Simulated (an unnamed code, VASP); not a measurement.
One calculation of Al5As, two programs

File INCAR:

```
  ALGO = Normal
  EDIFF = 1E-6
  EDIFFG = -0.04
  ENCUT = 600
  GGA = PE
  IBRION = 2
  ISIF = 3
  ISMEAR = 0
  LASPH = True
  LCHARG = False
  LREAL = False
  LWAVE = False
  NELM = 80
  NSW = 90
  PREC = Accurate
  SIGMA = 0.1
```

KPOINTS

```
k-points
0
Gamma
  4 4 4
```

POSCAR

```
Al5As
1.0
    0.0000000000      3.8703103800      3.8703103800
    3.8703103800      0.0000000000      3.8703103800
    3.8703103800      3.8703103800      0.0000000000
Al As
5 1
Direct
    0.5822873400      0.5822873400      0.5822873400
    0.5822873400      0.5822873400      0.2531379800
    0.5822873400      0.2531379800      0.5822873400
    0.2531379800      0.5822873400      0.5822873400
    0.0000000000      0.0000000000      0.0000000000
    0.7500000000      0.7500000000      0.7500000000
```

Input for the unnamed code:

```yaml
crystal:
  lattice:
    - [0.0, 3.87031038, 3.87031038]
    - [3.87031038, 0.0, 3.87031038]
    - [3.87031038, 3.87031038, 0.0]
  atoms:
    - { symbol: Al, position: [0.58228734, 0.58228734, 0.58228734] }
    - { symbol: Al, position: [0.58228734, 0.58228734, 0.25313798] }
    - { symbol: Al, position: [0.58228734, 0.25313798, 0.58228734] }
    - { symbol: Al, position: [0.25313798, 0.58228734, 0.58228734] }
    - { symbol: Al, position: [0.0, 0.0, 0.0] }
    - { symbol: As, position: [0.75, 0.75, 0.75] }
basis:
  ecutwfc: 420
kpoints:
  mp_grid: { grid: [4, 4, 4] }
hamiltonian:
  xc: pbe
scf:
  occupations: { method: gaussian, width: 0.1 }
  lower_state_search: "off"
output:
  forces: true
  stress: true
  eigenvalues: true
relax:
  adjacent_minimum: "off"
  f_tol: 0.04
  max_steps: 70
  cell: { stress_tol: 0.4 }
```

Alike in both runs: task relaxation of cell and atoms; functional PBE; k mesh 4 × 4 × 4; occupations gaussian, width 0.1 eV; no spin polarisation.

|  | VASP | unnamed code |
| --- | --- | --- |
| version | VASP 6.6.1 | unnamed code |
| potentials or method | VASP PAW PBE potentials, release 64 (Al, As), cutoff 600 eV | scalar-relativistic, plane waves, PAW |
| valence electrons in the cell | 20 | 30 |

```csv
,VASP,unnamed code,unnamed code less VASP
"gap on the k mesh at the Fermi level, each at its own relaxed structure (eV)",none,none,-
relaxed volume (Å³/atom),32.21,32.00,-0.214
relaxed cell length with the largest relative difference (Å),6.490,6.475,-0.0144
```

A gap of «none» marks a metal or a gap that the smearing closes. VASP's potentials hold 20 valence electrons a cell and the unnamed code's 30, so a difference there can come from the potentials and not from the codes.

Noted on VASP's run: the volume moved by over 15 %.

Run times:

- unnamed code: 29 s of wall time on 1 thread of an Arm Neoverse V1, started by `dft run input.yaml --threads 1 --pin off --max-ram 2560MiB --backend cpu --events-out ev --progress --plain --runs-dir out`.

Each run was timed once on a shared host, so it is rough. The unnamed code's time covers its whole relaxation, of 9 steps. The unnamed code was a development build. These times show the scale of the cost.
